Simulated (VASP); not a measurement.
# Sn (P6_3/mmc) in VASP: further runs, part 2 of 2

VASP 6.6.1. Earlier steps stand in the parts before.

### Step 3. Single point, r2SCAN

This run uses another cell than the first one, of 26.79 Å³/atom.

POSCAR

```
Sn
1.0
    3.3800708955      0.0000000000      0.0000000000
   -1.6900354478      2.9272272621      0.0000000000
    0.0000000000      0.0000000000      5.4157828374
Sn
2
Direct
    0.3333333333      0.6666666667      0.2500000000
    0.6666666667      0.3333333333      0.7500000000
```

INCAR.step1

```
SYSTEM = Sn
PREC     = Accurate       ! precision mode
ENCUT    = 520            ! plane-wave cutoff, eV
ISMEAR   = 0              ! smearing method
SIGMA    = 0.1            ! smearing width, eV
LREAL    = .False.        ! projectors in reciprocal space
LASPH    = .True.         ! aspherical terms in the spheres
NELM     = 100            ! most SCF steps
NBANDS   = 21             ! bands
GGA      = PE             ! functional
ALGO     = Normal         ! electronic algorithm
EDIFF    = 1E-4           ! SCF threshold, eV
LWAVE    = .True.         ! write WAVECAR
LCHARG   = .False.        ! write CHGCAR
```

INCAR.step2

```
SYSTEM = Sn
PREC     = Accurate       ! precision mode
ENCUT    = 520            ! plane-wave cutoff, eV
EDIFF    = 1E-7           ! SCF threshold, eV
ISMEAR   = 0              ! smearing method
SIGMA    = 0.1            ! smearing width, eV
LREAL    = .False.        ! projectors in reciprocal space
LASPH    = .True.         ! aspherical terms in the spheres
NELM     = 100            ! most SCF steps
ALGO     = Normal         ! electronic algorithm
ISIF     = 2              ! what is computed and relaxed
LWAVE    = .False.        ! write WAVECAR
LCHARG   = .False.        ! write CHGCAR
METAGGA  = R2SCAN         ! meta-GGA
LMIXTAU  = .True.       
NBANDS   = 21             ! bands
ISTART   = 1
```

KPOINTS

```
regular mesh
0
Gamma
  12 12 6
  0 0 0
```

Potentials or basis: VASP PAW PBE potentials, release 64 (Sn_d).

Started as:

```console
$ cat potpaw_PBE.64/Sn_d/POTCAR > POTCAR
$ cp INCAR.step1 INCAR
$ mpirun -np 1 vasp_std > vasp.out
$ cp INCAR.step2 INCAR
$ mpirun -np 1 vasp_std > vasp.out
```

OUTCAR:

```text
SYSTEM = Sn
   PREC = Accurate
   ENCUT = 520
   EDIFF = 1E-7
   ISMEAR = 0
   LREAL = .False.
   LASPH = .True.
   NELM = 100
   ISIF = 2
   METAGGA = R2SCAN
   ISTART = 1

 ion  position               nearest neighbor table
   1  0.333  0.667  0.250-   2 3.34   2 3.34   2 3.34   2 3.34   2 3.34   2 3.34
   2  0.667  0.333  0.750-   1 3.34   1 3.34   1 3.34   1 3.34   1 3.34   1 3.34

  LATTYP: Found a hexagonal cell.
 ALAT       =     3.3800708955
 C/A-ratio  =     1.6022690070

  Lattice vectors:

 A1 = (   3.3800708955,   0.0000000000,   0.0000000000)
 A2 = (  -1.6900354478,   2.9272272621,   0.0000000000)
 A3 = (   0.0000000000,   0.0000000000,   5.4157828374)

Analysis of symmetry for initial positions (statically):
=====================================================================
 Subroutine PRICEL returns:
 Original cell was already a primitive cell.

 Routine SETGRP: Setting up the symmetry group for a
 hexagonal supercell.

 Subroutine GETGRP returns: Found 24 space group operations
 (whereof 12 operations were pure point group operations)
 out of a pool of 24 trial point group operations.

The static configuration has the point symmetry D_3d.
 The point group associated with its full space group is D_6h.
[... 160 lines left out ...]

  energy without entropy =      -49.01715053  energy(sigma->0) =      -49.02055872

 E-fermi :   8.0918     XC(G=0): -11.3621

 val. band max:        8.0869546950   @ k =   0.2500   0.0000   0.1667
 cond. band min:       8.0997574081   @ k =   0.4167  -0.0000   0.0000
 fundamental gap:      0.0128027131
 Fermi energy:         8.0918233384

 k-point     1 :       0.0000    0.0000    0.0000
  band No.  band energies     occupation
      1     -14.0329      2.00000
      2     -14.0232      2.00000
      3     -14.0219      2.00000
      4     -14.0219      2.00000
      5     -14.0088      2.00000
      6     -14.0088      2.00000
[... 565 lines left out ...]
     20      17.3372      0.00000
     21      18.8641      0.00000

 [... further k-points ...]

------------------------ aborting loop because EDIFF is reached ----------------------------------------

  FORCE on cell =-STRESS in cart. coord.  units (eV):
  Direction    XX          YY          ZZ          XY          YZ          ZX
  --------------------------------------------------------------------------------------
  -------------------------------------------------------------------------------------
  Total        0.0777901      0.0777901      0.1573467     -0.0000000      0.0000000     -0.0000000
  in kB        2.3259006      2.3259006      4.7046208     -0.0000000      0.0000000     -0.0000000
  external PRESSURE =       3.1188073 kB  Pullay stress =       0.0000000 kB

 VOLUME and BASIS-vectors are now :
 -----------------------------------------------------------------------------
  energy-cutoff  :      520.00
  volume of cell :       53.59
      direct lattice vectors                 reciprocal lattice vectors
     3.380070895  0.000000000  0.000000000     0.295851783  0.170810106  0.000000000
    -1.690035448  2.927227262  0.000000000     0.000000000  0.341620213  0.000000000
     0.000000000  0.000000000  5.415782837     0.000000000  0.000000000  0.184645513

 POSITION                                       TOTAL-FORCE (eV/Angst)
 -----------------------------------------------------------------------------------
     -0.00000      1.95148      1.35395         0.000000      0.000000     -0.000000
      1.69004      0.97574      4.06184        -0.000000      0.000000      0.000000
 -----------------------------------------------------------------------------------
    total drift:                               -0.000000      0.000000      0.000000

  FREE ENERGIE OF THE ION-ELECTRON SYSTEM (eV)
  ---------------------------------------------------
  free  energy   TOTEN  =       -49.0239669203 eV

  energy  without entropy=      -49.0171505276  energy(sigma->0) =      -49.02055872
```

OUTCAR.step1:

```text
SYSTEM = Sn
   PREC = Accurate
   ENCUT = 520
   ISMEAR = 0
   LREAL = .False.
   LASPH = .True.
[... 801 lines left out ...]
     -0.00000      1.95148      1.35395         0.000000     -0.000000     -0.000000
      1.69004      0.97574      4.06184        -0.000000      0.000000      0.000000
 -----------------------------------------------------------------------------------
    total drift:                               -0.000000      0.000000      0.000000

  FREE ENERGIE OF THE ION-ELECTRON SYSTEM (eV)
  ---------------------------------------------------
  free  energy   TOTEN  =        -7.5725528649 eV

  energy  without entropy=       -7.5644336144  energy(sigma->0) =       -7.56849324
```

OSZICAR.step1:

```text
N       E                     dE             d eps       ncg     rms          rms(c)
DAV:   1     0.219782053273E+03    0.21978E+03   -0.14742E+04  3294   0.212E+03
DAV:   2     0.147405057020E+02   -0.20504E+03   -0.20062E+03  3197   0.447E+02
DAV:   3    -0.693706192616E+01   -0.21678E+02   -0.21487E+02  3693   0.132E+02
DAV:   4    -0.757755979486E+01   -0.64050E+00   -0.64013E+00  3615   0.252E+01
DAV:   5    -0.760022190587E+01   -0.22662E-01   -0.22661E-01  4382   0.464E+00    0.191E+00
DAV:   6    -0.757994027420E+01    0.20282E-01   -0.29003E-02  4303   0.224E+00    0.105E+00
DAV:   7    -0.757283841243E+01    0.71019E-02   -0.16497E-02  4395   0.169E+00    0.129E-01
DAV:   8    -0.757254741275E+01    0.29100E-03   -0.14576E-03  4166   0.531E-01    0.234E-02
DAV:   9    -0.757255286492E+01   -0.54522E-05   -0.27763E-05  2206   0.518E-02
   1 F= -.75725529E+01 E0= -.75684932E+01  d E =-.811925E-02
```

Run time: 2.2 min. Hardware: 1 thread of Intel Xeon 6975P-C (Granite Rapids), shared host; peak memory 0.22 GiB.

Results:

```yaml
Free_energy: -49.0240 eV
Pressure: 0.3 GPa
Band_gap_on_the_k_mesh: zero (bands 14 and 15 overlap by 8.73 eV)
```

Levels at points of the mesh, in eV from the Fermi level:
```
           k point  band 10  band 11  band 12  band 13  band 14  band 15  band 16  band 17  band 18  band 19
(0.00, 0.00, 0.00)   -21.96   -11.67    -6.72    -4.78     6.05     6.05     8.02     8.02     9.01     9.96
(0.50, 0.00, 0.00)   -21.94    -7.40    -6.17    -2.10    -1.28    -0.79     1.51     2.17     6.03     6.39
(0.00, 0.00, 0.50)   -22.00   -10.25   -10.25     1.53     1.53     7.08     7.08     7.08     7.08    10.63
(0.50, 0.00, 0.50)   -21.95    -6.17    -6.17    -4.24    -4.24     3.68     3.68     4.38     4.38     7.56
```

Caveat: the PAW data sets were made with another functional, which shifts forces and pressure a little; spin-orbit coupling is left out, which moves the levels of the heavy elements.

### Step 4. Single point, r2SCAN

This run uses another cell than the first one, of 26.98 Å³/atom.

POSCAR

```
Sn
1.0
    3.3769567853      0.0000000000      0.0000000000
   -1.6884783927      2.9245303635      0.0000000000
    0.0000000000      0.0000000000      5.4634841598
Sn
2
Direct
    0.3333333333      0.6666666667      0.2500000000
    0.6666666667      0.3333333333      0.7500000000
```

INCAR.step1

```
SYSTEM = Sn
PREC = Accurate
ENCUT = 520
ISMEAR = 0
SIGMA = 0.1
LREAL = .False.
LASPH = .True.
NELM = 100
NBANDS = 21
GGA = PE
ALGO = Normal
EDIFF = 1E-4
LWAVE = .True.
LCHARG = .False.
```

INCAR.step2

```
SYSTEM = Sn
PREC = Accurate
ENCUT = 520
EDIFF = 1E-7
ISMEAR = 0
SIGMA = 0.1
LREAL = .False.
LASPH = .True.
NELM = 100
ALGO = Normal
ISIF = 2
LWAVE = .False.
LCHARG = .False.
METAGGA = R2SCAN
LMIXTAU = .True.
NBANDS = 21
ISTART = 1
```

KPOINTS

```
Automatic mesh
0
Gamma
  12 12 8
  0 0 0
```

Started as:

```console
$ cat potpaw_PBE.64/Sn_d/POTCAR > POTCAR
$ cp INCAR.step1 INCAR
$ mpirun -np 1 vasp_std > vasp.out
$ cp INCAR.step2 INCAR
$ mpirun -np 1 vasp_std > vasp.out
```

Run time: 2.9 min. Hardware: 1 thread of Intel Xeon 6975P-C (Granite Rapids), shared host; peak memory 0.23 GiB.

It converged, with:

```
Free energy            : -49.0121 eV
Pressure               : 0.0 GPa
Band gap on the k mesh : zero (bands 14 and 15 overlap by 8.70 eV)
```

Stress tensor (GPa, compression positive):
```
-0.05  0.00  0.00
 0.00 -0.05  0.00
 0.00  0.00  0.04
```

Levels at points of the mesh, in eV from the Fermi level:
| k point | band 12 | band 13 | band 14 | band 15 | band 16 | band 17 |
| --- | --- | --- | --- | --- | --- | --- |
| (0.00, 0.00, 0.00) | -6.83 | -4.78 | 6.12 | 6.12 | 8.05 | 8.05 |
| (0.50, 0.00, 0.00) | -6.13 | -2.18 | -1.37 | -0.79 | 1.50 | 2.24 |
| (0.00, 0.00, 0.50) | -10.23 | 1.36 | 1.36 | 7.13 | 7.13 | 7.13 |
| (0.50, 0.00, 0.50) | -6.16 | -4.22 | -4.22 | 3.71 | 3.71 | 4.27 |

Caveat: the PAW data sets were made with another functional, which shifts forces and pressure a little; spin-orbit coupling is left out, which moves the levels of the heavy elements.

### Step 5. The runs side by side

| cell | k mesh | gap on the mesh (eV) | pressure (GPa) |
| --- | --- | --- | --- |
| a = 2.666, b = 2.666, c = 4.210 Å, angles 90.0, 90.0, 120.0°, 2 atoms | 6 × 6 × 4 | none | 225.5 |
| a = 3.380, b = 3.380, c = 5.416 Å, angles 90.0, 90.0, 120.0°, 2 atoms | 12 × 12 × 6 | none | 0.3 |
| a = 3.377, b = 3.377, c = 5.463 Å, angles 90.0, 90.0, 120.0°, 2 atoms | 12 × 12 × 8 | none | 0.0 |

Alike in all rows: task single point; level r2SCAN; potentials or basis VASP PAW PBE potentials, release 64 (Sn_d); no spin polarisation; cutoff (eV) 520; smearing gaussian 0.1 eV.

Caveats: some runs use coarse meshes; the PAW data sets were made with another functional, which shifts forces and pressure a little; spin-orbit coupling is left out, which moves the levels of the heavy elements.

Total energies depend on the potentials used, so only differences within one code and one set of settings carry meaning.

The gap in the log of VASP goes by the Fermi energy; the results here count the filled bands.